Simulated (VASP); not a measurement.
# CdGeAs2 (R3m) in VASP: notebook

Runs on CdGeAs2. Level: PBE. Tasks: single point, relaxation of cell and atoms.

Everything below comes from runs of VASP 6.6.1. Logs are shortened: lines on timing, memory, paths and dates and some standing lists are left out, and cuts for length are marked.

**1. The cell of the first run**

It takes space group R3m (No. 160, trigonal). Conventional cell: a = 4.239 Å, b = 4.239 Å, c = 20.776 Å, α = 90.00°, β = 90.00°, γ = 120.00°. Within 3.4 Å of Cd (site symmetry 3m) lie 4 As at 2.58 to 2.72 Å. Within 3.2 Å of Ge (site symmetry 3m) lie 4 As at 2.42 to 2.63 Å. Within 3.2 Å of As (site symmetry 3m) lie 1 Ge at 2.42 Å and 3 Cd at 2.58 Å. Within 3.5 Å of As (site symmetry 3m) lie 3 Ge at 2.63 Å and 1 Cd at 2.72 Å.

**2. Single point, PBE**

File INCAR:

```
ALGO     = Normal         # electronic algorithm
EDIFF    = 1E-6           # SCF threshold, eV
ENCUT    = 520            # plane-wave cutoff, eV
GGA      = PE             # functional
ISIF     = 2              # what is computed and relaxed
ISMEAR   = -1             # smearing method
LASPH    = True           # aspherical terms in the spheres
LCHARG   = False          # write CHGCAR
LREAL    = False          # projectors in reciprocal space
LWAVE    = False          # write WAVECAR
NBANDS   = 26             # bands
NELM     = 100            # most SCF steps
PREC     = Accurate       # precision mode
SIGMA    = 0.02           # smearing width, eV
```

File KPOINTS:

```
k-points
0
Gamma
  6 6 6
```

File POSCAR:

```
CdGeAs2
1.0
    2.1196296023      1.2237687215      6.9252540682
   -2.1196296023      1.2237687215      6.9252540682
    0.0000000000     -2.4475374430      6.9252540682
Cd Ge As
1 1 2
Direct
    1.0046186151      0.0046186151      0.0046186151
    0.4940232206      0.4940232206      0.4940232206
    0.3777747723      0.3777747723      0.3777747723
    0.8735833920      0.8735833920      0.8735833920
```

Potentials or basis: VASP PAW PBE potentials, release 64 (Cd, Ge_d, As).

On the command line:

```
$ cat potpaw_PBE.64/Cd/POTCAR potpaw_PBE.64/Ge_d/POTCAR potpaw_PBE.64/As/POTCAR > POTCAR
$ mpirun -np 1 vasp_std > vasp.out
```

OUTCAR:

```text
EDIFF = 1E-6
   ENCUT = 520
   GGA = PE
   ISIF = 2
   ISMEAR = -1
   LASPH = True
   LREAL = False
   NELM = 100
   PREC = Accurate

 ion  position               nearest neighbor table
   1  0.005  0.005  0.005-   3 2.58   3 2.58   3 2.58   4 2.72
   2  0.494  0.494  0.494-   3 2.42   4 2.63   4 2.63   4 2.63
   3  0.378  0.378  0.378-   2 2.42   1 2.58   1 2.58   1 2.58
   4  0.874  0.874  0.874-   2 2.63   2 2.63   2 2.63   1 2.72

  LATTYP: Found a trigonal (rhomboedric) cell.
 ALAT       =     7.3450380151
 COS(alpha) =     0.8334433979

  Lattice vectors:

 A1 = (   2.1196296023,   1.2237687215,   6.9252540682)
 A2 = (  -2.1196296023,   1.2237687215,   6.9252540682)
 A3 = (   0.0000000000,  -2.4475374430,   6.9252540682)

Analysis of symmetry for initial positions (statically):
=====================================================================
 Subroutine PRICEL returns:
 Original cell was already a primitive cell.

 Routine SETGRP: Setting up the symmetry group for a
 trigonal (rhombohedral) supercell.

 Subroutine GETGRP returns: Found  6 space group operations
 (whereof  6 operations were pure point group operations)
 out of a pool of 12 trial point group operations.

The static configuration has the point symmetry C_3v.

Analysis of symmetry for dynamics (positions and initial velocities):
=====================================================================
 Subroutine PRICEL returns:
 Original cell was already a primitive cell.

 Routine SETGRP: Setting up the symmetry group for a
 trigonal (rhombohedral) supercell.

 Subroutine GETGRP returns: Found  6 space group operations
 (whereof  6 operations were pure point group operations)
 out of a pool of 12 trial point group operations.

The dynamic configuration has the point symmetry C_3v.

 Subroutine INISYM returns: Found  6 space group operations
 (whereof  6 operations are pure point group operations),
 and found     1 'primitive' translations

----------------------------------------------------------------------------------------

                                     Primitive cell

  volume of cell :     107.7820
[... 86 lines left out ...]
   ICHARG =      2    charge: 1-file 2-atom 10-const
   ISPIN  =      1    spin polarized calculation?
   LNONCOLLINEAR =      F non collinear calculations
   LSORBIT =      F    spin-orbit coupling
   LASPH  =      T    aspherical Exc in radial PAW
   ENCUT  =  520.0 eV  38.22 Ry    6.18 a.u.  13.66 13.66 13.66*2*pi/ulx,y,z
   NELM   =    100;   NELMIN=  2; NELMDL= -5     # of ELM steps
   EDIFF  = 0.1E-05   stopping-criterion for ELM
   LREAL  =      F    real-space projection
   EDIFFG = 0.1E-04   stopping-criterion for IOM
   NSW    =      0    number of steps for IOM
   IBRION =     -1    ionic relax: 0-MD 1-quasi-New 2-CG
   NFREE  =      0    steps in history (QN), initial steepest desc. (CG)
   ISIF   =      2    stress and relaxation
   ISYM   =      2    0-nonsym 1-usesym 2-fastsym
   POTIM  = 0.5000    time-step for ionic-motion
   TEBEG  =    0.0;   TEEND  =   0.0 temperature during run
   PSTRESS=    0.0 pullay stress
   NELECT =      36.0000    total number of electrons
   NUPDOWN=      -1.0000    fix difference up-down
   EMIN   =  10.00;   EMAX   =-10.00  energy-range for DOS
   EFERMI =   0.00;   METHOD = LEGACY
   ISMEAR =    -1;   SIGMA  =   0.02  broadening in eV -4-tet -1-fermi 0-gaus
   EFERMI_NEDOS =   21; number of points for ismear=-14 and -15
   IALGO  =     38    algorithm
   IMIX   =      4    mixing-type and parameters
     AMIX     =   0.40;   BMIX     =  1.00
     AMIX_MAG =   1.60;   BMIX_MAG =  1.00
  volume/ion in A,a.u.               =      26.95       181.84
  Fermi-wavevector in a.u.,A,eV,Ry     =   1.135865  2.146475 17.554106  1.290190
  Thomas-Fermi vector in A             =   2.272570
   LORBIT       =      0    0 simple, 1 ext, 2 COOP (PROOUT), +10 PAW based schemes
   GGA     = PE    functional components
   LHFCALC =     F    Hartree Fock is set to
   AEXX    =    0.0000 exact exchange contribution
   IVDW    =     0    specifies the selected vdW correction
   LEPSILON=     F    determine dielectric tensor
   LRPA    =     F    only Hartree local field effects (RPA)
 non-spin polarized calculation
  energy-cutoff  :      520.00
  volume of cell :      107.78
 maximum number of plane-waves:      2922
 NGX is ok and might be reduce to    56
   NGX = 27   NGY = 27   NGZ = 27

 number of electron      35.9999999 magnetization

 Free energy of the ion-electron system (eV)
  ---------------------------------------------------
  ext. energy  EPLUGINS =         0.00000000
  ---------------------------------------------------
  free energy    TOTEN  =       -14.56357441 eV

  energy without entropy =      -14.56178436  energy(sigma->0) =      -14.56267939

 E-fermi :   2.7005     XC(G=0):  -9.0314

 val. band max:        2.6218032850   @ k =   0.5000   0.5000   0.3333
 cond. band min:       2.7193215837   @ k =  -0.3333  -0.3333   0.1667
 fundamental gap:      0.0975182986
 Fermi energy:         2.7005073498

 k-point     1 :       0.0000    0.0000    0.0000
  band No.  band energies     occupation
      1     -22.4537      2.00000
      2     -22.4537      2.00000
      3     -22.4293      2.00000
      4     -22.4171      2.00000
      5     -22.4171      2.00000
      6      -9.9340      2.00000
[... 685 lines left out ...]
     25       9.7451      0.00000
     26      10.3766      0.00000

 [... further k-points ...]

------------------------ aborting loop because EDIFF is reached ----------------------------------------

  FORCE on cell =-STRESS in cart. coord.  units (eV):
  Direction    XX          YY          ZZ          XY          YZ          ZX
  --------------------------------------------------------------------------------------
  -------------------------------------------------------------------------------------
  Total        0.1465460      0.1465460      0.1343458     -0.0000000      0.0000000      0.0000000
  in kB        2.1784036      2.1784036      1.9970474     -0.0000000      0.0000000      0.0000000
  external PRESSURE =       2.1179515 kB  Pullay stress =       0.0000000 kB

 VOLUME and BASIS-vectors are now :
 -----------------------------------------------------------------------------
  energy-cutoff  :      520.00
  volume of cell :      107.78
      direct lattice vectors                 reciprocal lattice vectors
     2.119629602  1.223768721  6.925254068     0.235890270  0.136191311  0.048133011
    -2.119629602  1.223768721  6.925254068    -0.235890270  0.136191311  0.048133011
     0.000000000 -2.447537443  6.925254068     0.000000000 -0.272382622  0.048133011

 POSITION                                       TOTAL-FORCE (eV/Angst)
 -----------------------------------------------------------------------------------
      0.00000      0.00000      0.09596         0.000000     -0.000000     -0.013907
      0.00000      0.00000     10.26371         0.000000      0.000000      0.013199
      0.00000      0.00000      7.84856         0.000000      0.000000      0.008377
      0.00000      0.00000     18.14936         0.000000      0.000000     -0.007669
 -----------------------------------------------------------------------------------
    total drift:                               -0.000000      0.000000      0.000405

  FREE ENERGIE OF THE ION-ELECTRON SYSTEM (eV)
  ---------------------------------------------------
  free  energy   TOTEN  =       -14.5635744133 eV

  energy  without entropy=      -14.5617843594  energy(sigma->0) =      -14.56267939
```

OSZICAR:

```text
N       E                     dE             d eps       ncg     rms          rms(c)
DAV:   1     0.286342539065E+03    0.28634E+03   -0.17049E+04  2020   0.216E+03
DAV:   2     0.216200141507E+02   -0.26472E+03   -0.25439E+03  1688   0.610E+02
DAV:   3    -0.135779559818E+02   -0.35198E+02   -0.34867E+02  2062   0.133E+02
DAV:   4    -0.149823871416E+02   -0.14044E+01   -0.14026E+01  1892   0.276E+01
DAV:   5    -0.150078520638E+02   -0.25465E-01   -0.25461E-01  2038   0.411E+00    0.639E+00
DAV:   6    -0.145808293061E+02    0.42702E+00   -0.97183E-01  1962   0.856E+00    0.446E+00
DAV:   7    -0.145637322664E+02    0.17097E-01   -0.30726E-01  1786   0.302E+00    0.214E+00
DAV:   8    -0.145632798646E+02    0.45240E-03   -0.40560E-02  1946   0.178E+00    0.308E-01
DAV:   9    -0.145630877695E+02    0.19210E-03   -0.26013E-03  2028   0.482E-01    0.124E-01
DAV:  10    -0.145634267782E+02   -0.33901E-03   -0.71611E-04  1842   0.150E-01    0.484E-02
DAV:  11    -0.145635419005E+02   -0.11512E-03   -0.11527E-04  1900   0.630E-02    0.204E-02
DAV:  12    -0.145635704854E+02   -0.28585E-04   -0.40506E-05  1828   0.351E-02    0.792E-03
DAV:  13    -0.145635743085E+02   -0.38231E-05   -0.75466E-06  1932   0.208E-02    0.202E-03
DAV:  14    -0.145635744133E+02   -0.10474E-06   -0.67220E-07  1344   0.771E-03
   1 F= -.14563574E+02 E0= -.14562679E+02  d E =-.179005E-02
```

stdout:

```text
POSCAR found type information on POSCAR CdGeAs
 POSCAR found :  3 types and       4 ions
 scaLAPACK will be used
 LDA part: xc-table for (Slater+PW92), standard interpolation
 POSCAR, INCAR and KPOINTS ok, starting setup
 FFT: planning ... GRIDC
 FFT: planning ... GRID_SOFT
 FFT: planning ... GRID
 WAVECAR not read
 entering main loop
```

Run time: 2 min. Hardware: 1 thread of Intel Xeon 6975P-C (Granite Rapids), shared host; peak memory 0.47 GiB.

What came out:

```
Free energy            : -14.5636 eV
Pressure               : 0.2 GPa
Largest force          : 0.014 eV/Å
Band gap on the k mesh : zero (bands 18 and 19 overlap by 0.70 eV)
```

Forces in eV/Å, atoms in the order of the input:
```
Cd   0.000  0.000 -0.014
Ge   0.000  0.000  0.013
As   0.000  0.000  0.008
As   0.000  0.000 -0.008
```

**3. Relaxation of cell and atoms, PBE**

This run uses another cell than the first one, of 23.49 Å³/atom.

File INCAR:

```
ALGO     = Normal         # electronic algorithm
EDIFF    = 1E-6           # SCF threshold, eV
EDIFFG   = -0.005         # ionic threshold
ENCUT    = 600            # plane-wave cutoff, eV
GGA      = PE             # functional
IBRION   = 2              # ionic algorithm
ISIF     = 3              # what is computed and relaxed
ISMEAR   = -1             # smearing method
LASPH    = T              # aspherical terms in the spheres
LCHARG   = F              # write CHGCAR
LREAL    = F              # projectors in reciprocal space
LWAVE    = F              # write WAVECAR
NELM     = 100            # most SCF steps
NSW      = 80             # ionic steps
PREC     = Accurate       # precision mode
SIGMA    = 0.02           # smearing width, eV
```

KPOINTS is that of step 2.

File POSCAR:

```
CdGeAs2
1.0
    2.0251564697      1.1692246329      6.6141333333
   -2.0251564697      1.1692246329      6.6141333333
    0.0000000000     -2.3384492658      6.6141333333
Cd Ge As
1 1 2
Direct
    1.0000000000      0.0000000000      0.0000000000
    0.5000000000      0.5000000000      0.5000000000
    0.3750000000      0.3750000000      0.3750000000
    0.8750000000      0.8750000000      0.8750000000
```

Potentials or basis: VASP PAW PBE potentials, release 64 (Cd, Ge_d, As).

On the command line:

```
$ cat potpaw_PBE.64/Cd/POTCAR potpaw_PBE.64/Ge_d/POTCAR potpaw_PBE.64/As/POTCAR > POTCAR
$ mpirun -np 1 vasp_std > vasp.out
```

OUTCAR:

```text
EDIFF = 1E-6
   EDIFFG = -0.005
   ENCUT = 600
   GGA = PE
   IBRION = 2
   ISIF = 3
   ISMEAR = -1
   LASPH = T
   LREAL = F
   NELM = 100
   NSW = 80
   PREC = Accurate

 ion  position               nearest neighbor table
   1  0.000  0.000  0.000-   3 2.48   4 2.48   3 2.48   3 2.48
   2  0.500  0.500  0.500-   4 2.48   3 2.48   4 2.48   4 2.48
   3  0.375  0.375  0.375-   1 2.48   2 2.48   1 2.48   1 2.48
   4  0.875  0.875  0.875-   2 2.48   1 2.48   2 2.48   2 2.48

  LATTYP: Found a trigonal (rhomboedric) cell.
 ALAT       =     7.0153477975
 COS(alpha) =     0.8333333333

  Lattice vectors:

 A1 = (   2.0251564697,   1.1692246329,   6.6141333333)
 A2 = (  -2.0251564697,   1.1692246329,   6.6141333333)
 A3 = (   0.0000000000,  -2.3384492658,   6.6141333333)

Analysis of symmetry for initial positions (statically):
=====================================================================
 Subroutine PRICEL returns:
 Original cell was already a primitive cell.

 Routine SETGRP: Setting up the symmetry group for a
 trigonal (rhombohedral) supercell.

 Subroutine GETGRP returns: Found  6 space group operations
 (whereof  6 operations were pure point group operations)
 out of a pool of 12 trial point group operations.

The static configuration has the point symmetry C_3v.

[... 274 lines left out ...]
  energy  without entropy=      -14.5145196714  energy(sigma->0) =      -14.51630778

[... ionic steps 4 to 21 ...]

--------------------------------------- Ionic step       22  -------------------------------------------

 number of electron      35.9999998 magnetization

------------------------ aborting loop because EDIFF is reached ----------------------------------------
[... 71 lines left out ...]
--------------------------------------- Ionic step       24  -------------------------------------------

 number of electron      35.9999998 magnetization

 Free energy of the ion-electron system (eV)
  ---------------------------------------------------
  ext. energy  EPLUGINS =         0.00000000
  ---------------------------------------------------
  free energy    TOTEN  =       -14.56180293 eV

  energy without entropy =      -14.55999500  energy(sigma->0) =      -14.56089897

 E-fermi :   2.6657     XC(G=0):  -9.0129

 val. band max:        2.5906484525   @ k =   0.5000   0.5000   0.3333
 cond. band min:       2.6833539557   @ k =  -0.3333  -0.3333   0.1667
 fundamental gap:      0.0927055032
 Fermi energy:         2.6657047516

 k-point     1 :       0.0000    0.0000    0.0000
  band No.  band energies     occupation
      1     -22.4832      2.00000
      2     -22.4832      2.00000
      3     -22.4587      2.00000
      4     -22.4466      2.00000
      5     -22.4466      2.00000
      6      -9.9437      2.00000
[... 589 lines left out ...]
     21       5.4706      0.00000
     22       6.6680      0.00000

 [... further k-points ...]

------------------------ aborting loop because EDIFF is reached ----------------------------------------

  FORCE on cell =-STRESS in cart. coord.  units (eV):
  Direction    XX          YY          ZZ          XY          YZ          ZX
  --------------------------------------------------------------------------------------
  -------------------------------------------------------------------------------------
  Total        0.0049488      0.0049488     -0.0081685     -0.0000000      0.0000000      0.0000000
  in kB        0.0732570      0.0732570     -0.1209172     -0.0000000      0.0000000      0.0000000
  external PRESSURE =       0.0085323 kB  Pullay stress =       0.0000000 kB
[... 19 lines left out ...]
  FREE ENERGIE OF THE ION-ELECTRON SYSTEM (eV)
  ---------------------------------------------------
  free  energy   TOTEN  =       -14.5618029306 eV

  energy  without entropy=      -14.5599950044  energy(sigma->0) =      -14.56089897

 reached required accuracy - stopping structural energy minimisation
```

It took 18 min on 1 thread of Intel Xeon 6975P-C (Granite Rapids), shared host; peak memory 0.56 GiB.

Results:

```yaml
Free_energy: -14.5618 eV
Relaxed_volume: 27.06 Å³/atom
Relaxed_cell: a = 7.357 Å, b = 7.357 Å, c = 7.357 Å, α = 33.54°, β = 33.54°, γ = 33.54°
Space_group_after_relaxing_to_0.1_Å: R3m (No. 160)
Energy_gained_by_relaxing: 125.5 meV/atom
Ionic_steps: 24
Pressure_after_relaxing: 0.0 GPa
Largest_force_after_relaxing: 0.005 eV/Å
Band_gap_on_the_k_mesh: zero (bands 18 and 19 overlap by 0.70 eV)
```

Forces in eV/Å, atoms in the order of the input:
```
Cd   0.000  0.000 -0.002
Ge   0.000  0.000  0.000
As   0.000  0.000  0.005
As   0.000  0.000 -0.003
```

The path:
```csv
step,energy change (eV),largest force (eV/Å),pressure (GPa),volume (Å³)
1,0.0000,1.4114,9.47,93.97
2,-0.4229,0.4259,-2.46,114.15
3,-0.4581,0.6153,-0.55,108.96
4,-0.4881,0.3161,-0.21,108.21
5,-0.4973,0.1886,0.28,107.50
6,-0.4974,0.1681,0.25,107.55
7,-0.5005,0.0645,0.01,108.14
8,-0.5005,0.0610,0.01,108.11
9,-0.5011,0.0382,-0.06,108.23
10,-0.5013,0.0442,-0.08,108.32
11,-0.5013,0.0469,-0.08,108.36
12,-0.5016,0.0278,0.03,108.14
13,-0.5017,0.0224,0.11,108.04
14,-0.5018,0.0156,0.01,108.22
15,-0.5018,0.0169,-0.01,108.23
16,-0.5018,0.0090,0.01,108.23
17,-0.5018,0.0069,0.01,108.23
18,-0.5018,0.0067,0.00,108.23
19,-0.5018,0.0067,0.00,108.23
20,-0.5018,0.0068,0.00,108.23
21,-0.5018,0.0069,0.00,108.23
22,-0.5018,0.0068,0.00,108.23
23,-0.5018,0.0054,0.00,108.23
24,-0.5018,0.0049,0.00,108.23
```

Final structure:
```cif
data_structure
_symmetry_space_group_name_H-M 'P 1'
_symmetry_Int_Tables_number 1
_cell_length_a 7.3567
_cell_length_b 7.3567
_cell_length_c 7.3567
_cell_angle_alpha 33.535
_cell_angle_beta 33.535
_cell_angle_gamma 33.535
_cell_volume 108.23
loop_
_atom_site_label
_atom_site_type_symbol
_atom_site_fract_x
_atom_site_fract_y
_atom_site_fract_z
_atom_site_occupancy
Cd1 Cd 0.00454 0.00454 0.00454 1
Ge1 Ge 0.49406 0.49406 0.49406 1
As1 As 0.37786 0.37786 0.37786 1
As2 As 0.87354 0.87354 0.87354 1
```

Caveat: the volume moved by over 15 % at a fixed basis, so the end points are rough.

The gap in the log of VASP goes by the Fermi energy; the results here count the filled bands.